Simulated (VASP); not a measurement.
# TeSe3 (Pm-3m) in VASP: relaxation of cell and atoms with PBE

Aim: the relaxation of cell and atoms of TeSe3 with PBE.

Everything below comes from runs of VASP 6.6.1. Logs are shortened: lines on timing, memory, paths and dates and some standing lists are left out, and cuts for length are marked.

## 1. The cell of the first run

Symmetry: Pm-3m, No. 221, cubic system. The conventional cell has a = 4.878 Å, b = 4.878 Å, c = 4.878 Å, α = 90.00°, β = 90.00°, γ = 90.00°. Within 3.2 Å of Te (site symmetry m-3m) lie 6 Se at 2.44 Å. Se (site symmetry 4/mmm) has 2 Te at 2.44 Å within 3.2 Å.

The cell was generated, and may not be a known phase.

## 2. Relaxation of cell and atoms, PBE

INCAR

```
SYSTEM = TeSe3
PREC     = Accurate       ! precision mode
ENCUT    = 500            ! plane-wave cutoff, eV
EDIFF    = 1E-7           ! SCF threshold, eV
ISMEAR   = 0              ! smearing method
SIGMA    = 0.15           ! smearing width, eV
LREAL    = .False.        ! projectors in reciprocal space
LASPH    = .True.         ! aspherical terms in the spheres
NELM     = 120            ! most SCF steps
ALGO     = Normal         ! electronic algorithm
ISIF     = 3              ! what is computed and relaxed
LWAVE    = .False.        ! write WAVECAR
LCHARG   = .False.        ! write CHGCAR
GGA      = PE             ! functional
IBRION   = 2              ! ionic algorithm
NSW      = 36             ! ionic steps
EDIFFG   = -0.08          ! ionic threshold
GGA_COMPAT= .False.      
NELMIN   = 4
```

KPOINTS

```
regular mesh
0
Gamma
  3 3 3
  0 0 0
```

POSCAR

```
TeSe3
1.0
    4.8775511300      0.0000000000      0.0000000000
    0.0000000000      4.8775511300      0.0000000000
    0.0000000000      0.0000000000      4.8775511300
Te Se
1 3
Direct
    0.0000000000      0.0000000000      0.0000000000
    0.5000000000      0.0000000000      0.0000000000
    0.0000000000      0.5000000000      0.0000000000
    0.0000000000      0.0000000000      0.5000000000
```

Potentials or basis: VASP PAW PBE potentials, release 64 (Te, Se).

Command:

```
> cat potpaw_PBE.64/Te/POTCAR potpaw_PBE.64/Se/POTCAR > POTCAR
> mpirun -np 1 vasp_std > vasp.out
```

OUTCAR:

```text
SYSTEM = TeSe3
   PREC = Accurate
   ENCUT = 500
   EDIFF = 1E-7
   ISMEAR = 0
   LREAL = .False.
   LASPH = .True.
   NELM = 120
   ISIF = 3
   GGA = PE
   IBRION = 2
   NSW = 36
   EDIFFG = -0.08
   NELMIN = 4

 ion  position               nearest neighbor table
   1  0.000  0.000  0.000-   2 2.44   3 2.44   4 2.44   4 2.44   3 2.44   2 2.44
   2  0.500  0.000  0.000-   1 2.44   1 2.44
   3  0.000  0.500  0.000-   1 2.44   1 2.44
   4  0.000  0.000  0.500-   1 2.44   1 2.44

  LATTYP: Found a simple cubic cell.
 ALAT       =     4.8775511300

  Lattice vectors:

 A1 = (   4.8775511300,   0.0000000000,   0.0000000000)
 A2 = (   0.0000000000,   4.8775511300,   0.0000000000)
 A3 = (   0.0000000000,   0.0000000000,   4.8775511300)

Analysis of symmetry for initial positions (statically):
=====================================================================
 Subroutine PRICEL returns:
 Original cell was already a primitive cell.

 Routine SETGRP: Setting up the symmetry group for a
 simple cubic supercell.

 Subroutine GETGRP returns: Found 48 space group operations
 (whereof 48 operations were pure point group operations)
 out of a pool of 48 trial point group operations.

The static configuration has the point symmetry O_h .

Analysis of symmetry for dynamics (positions and initial velocities):
=====================================================================
 Subroutine PRICEL returns:
 Original cell was already a primitive cell.

 Routine SETGRP: Setting up the symmetry group for a
 simple cubic supercell.

 Subroutine GETGRP returns: Found 48 space group operations
 (whereof 48 operations were pure point group operations)
 out of a pool of 48 trial point group operations.

The dynamic configuration has the point symmetry O_h .

 Subroutine INISYM returns: Found 48 space group operations
 (whereof 48 operations are pure point group operations),
 and found     1 'primitive' translations

----------------------------------------------------------------------------------------

                                     Primitive cell

  volume of cell :     116.0394

  direct lattice vectors                    reciprocal lattice vectors
     4.877551130  0.000000000  0.000000000     0.205020916  0.000000000  0.000000000
     0.000000000  4.877551130  0.000000000     0.000000000  0.205020916  0.000000000
[... 72 lines left out ...]
   IBRION =      2    ionic relax: 0-MD 1-quasi-New 2-CG
   NFREE  =      1    steps in history (QN), initial steepest desc. (CG)
   ISIF   =      3    stress and relaxation
   ISYM   =      2    0-nonsym 1-usesym 2-fastsym
   POTIM  = 0.5000    time-step for ionic-motion
   TEBEG  =    0.0;   TEEND  =   0.0 temperature during run
   PSTRESS=    0.0 pullay stress
   NELECT =      24.0000    total number of electrons
   NUPDOWN=      -1.0000    fix difference up-down
   EMIN   =  10.00;   EMAX   =-10.00  energy-range for DOS
   EFERMI =   0.00;   METHOD = LEGACY
   ISMEAR =     0;   SIGMA  =   0.15  broadening in eV -4-tet -1-fermi 0-gaus
   EFERMI_NEDOS =   21; number of points for ismear=-14 and -15
   IALGO  =     38    algorithm
   IMIX   =      4    mixing-type and parameters
     AMIX     =   0.40;   BMIX     =  1.00
     AMIX_MAG =   1.60;   BMIX_MAG =  1.00
  volume/ion in A,a.u.               =      29.01       195.77
  Fermi-wavevector in a.u.,A,eV,Ry     =   0.968152  1.829541 12.752982  0.937318
  Thomas-Fermi vector in A             =   2.098097
   LORBIT       =      0    0 simple, 1 ext, 2 COOP (PROOUT), +10 PAW based schemes
   GGA     = PE    functional components
   LHFCALC =     F    Hartree Fock is set to
   AEXX    =    0.0000 exact exchange contribution
   IVDW    =     0    specifies the selected vdW correction
   LEPSILON=     F    determine dielectric tensor
   LRPA    =     F    only Hartree local field effects (RPA)
 conjugate gradient relaxation of ions
 non-spin polarized calculation
 Gauss-broadening in eV      SIGMA  =   0.15
  energy-cutoff  :      500.00
  volume of cell :      116.04
 maximum number of plane-waves:      2950
 NGX is ok and might be reduce to    36

--------------------------------------- Ionic step        1  -------------------------------------------

 number of electron      24.0000005 magnetization

 Free energy of the ion-electron system (eV)
  ---------------------------------------------------
  ext. energy  EPLUGINS =         0.00000000
  ---------------------------------------------------
  free energy    TOTEN  =        -9.50866983 eV

  energy without entropy =       -9.42960629  energy(sigma->0) =       -9.46913806

------------------------ aborting loop because EDIFF is reached ----------------------------------------

  FORCE on cell =-STRESS in cart. coord.  units (eV):
  Direction    XX          YY          ZZ          XY          YZ          ZX
  --------------------------------------------------------------------------------------
  -------------------------------------------------------------------------------------
  Total       15.0560703     15.0560703     15.0560703      0.0000000     -0.0000000      0.0000000
  in kB      207.8819221    207.8819221    207.8819221      0.0000000     -0.0000000      0.0000000
  external PRESSURE =     207.8819221 kB  Pullay stress =       0.0000000 kB
[... 25 lines left out ...]
--------------------------------------- Ionic step        2  -------------------------------------------

 number of electron      23.9999997 magnetization

 E-fermi :  -0.8167     XC(G=0):  -6.5915

 val. band max:       -1.1339671961   @ k =   0.0000   0.0000   0.0000
 cond. band min:      -0.7918765679   @ k =   0.3333   0.3333   0.3333
 fundamental gap:      0.3420906282
 Fermi energy:        -0.8167466865

 k-point     1 :       0.0000    0.0000    0.0000
  band No.  band energies     occupation
      1     -14.2601      2.00000
      2     -12.2283      2.00000
      3     -12.2283      2.00000
      4     -10.0333      2.00000
      5      -5.6576      2.00000
      6      -5.6576      2.00000
[... 102 lines left out ...]
--------------------------------------- Ionic step        3  -------------------------------------------

 number of electron      23.9999998 magnetization

 Free energy of the ion-electron system (eV)
  ---------------------------------------------------
  ext. energy  EPLUGINS =         0.00000000
  ---------------------------------------------------
  free energy    TOTEN  =       -11.44785032 eV

  energy without entropy =      -11.36920039  energy(sigma->0) =      -11.40852535

 E-fermi :   0.5798     XC(G=0):  -7.3418

 val. band max:        0.0736537042   @ k =   0.3333   0.0000   0.0000
 cond. band min:       0.6036622880   @ k =   0.3333   0.3333   0.3333
 fundamental gap:      0.5300085838
 Fermi energy:         0.5797980434

 k-point     1 :       0.0000    0.0000    0.0000
  band No.  band energies     occupation
      1     -14.0281      2.00000
      2     -11.1097      2.00000
      3     -11.1097      2.00000
      4      -7.9681      2.00000
      5      -5.3567      2.00000
      6      -5.3567      2.00000
[... 96 lines left out ...]
  FREE ENERGIE OF THE ION-ELECTRON SYSTEM (eV)
  ---------------------------------------------------
  free  energy   TOTEN  =       -11.4478503198 eV

  energy  without entropy=      -11.3692003861  energy(sigma->0) =      -11.40852535

 reached required accuracy - stopping structural energy minimisation
```

CONTCAR:

```text
TeSe3
   1.00000000000000
     5.3751964127526044    0.0000000000000000    0.0000000000000000
     0.0000000000000000    5.3751964127526044    0.0000000000000000
    -0.0000000000000000   -0.0000000000000000    5.3751964127526044
  Te              Se
     1     3
Direct
     0.0000000000000000    0.0000000000000000    0.0000000000000000
     0.5000000000000000    0.0000000000000000    0.0000000000000000
     0.0000000000000000    0.5000000000000000    0.0000000000000000
     0.0000000000000000    0.0000000000000000    0.5000000000000000

  0.00000000E+00  0.00000000E+00  0.00000000E+00
  0.00000000E+00  0.00000000E+00  0.00000000E+00
  0.00000000E+00  0.00000000E+00  0.00000000E+00
  0.00000000E+00  0.00000000E+00  0.00000000E+00
```

It took 39 s on 1 thread of Intel Xeon 8481C, shared host; peak memory 0.2 GiB.

Results:

```
Free energy                           : -11.4479 eV
Relaxed volume                        : 38.83 Å³/atom
Relaxed cell                          : a = 5.375 Å, b = 5.375 Å, c = 5.375 Å, α = 90.00°, β = 90.00°, γ = 90.00°
Space group after relaxing (to 0.1 Å) : Pm-3m (No. 221)
Energy gained by relaxing             : 484.8 meV/atom
Ionic steps                           : 3
Pressure after relaxing               : 0.0 GPa
Band gap on the k mesh                : zero (bands 12 and 13 overlap by 0.54 eV)
```

The path:
| step | energy change (eV) | largest force (eV/Å) | pressure (GPa) | volume (Å³) |
| --- | --- | --- | --- | --- |
| 1 | 0.0000 | 0.0000 | 20.79 | 116.04 |
| 2 | -1.3217 | 0.0000 | -4.45 | 191.43 |
| 3 | -1.9392 | 0.0000 | 0.02 | 155.30 |

Final structure:
```
Te Se
1.0
     5.37520    0.00000    0.00000
     0.00000    5.37520    0.00000
     0.00000    0.00000    5.37520
Te Se
1 3
Direct
  0.00000 0.00000 0.00000
  0.50000 0.00000 0.00000
  0.00000 0.50000 0.00000
  0.00000 0.00000 0.50000
```

Caveat: the k points lie up to 0.39 Å⁻¹ apart in the final cell, too coarse for converged energies and pressures of a metal; the volume moved by over 15 % at a fixed basis, so the end points are rough; spin-orbit coupling is left out, which moves the levels of the heavy elements.

The gap in the log of VASP goes by the Fermi energy; the results here count the filled bands.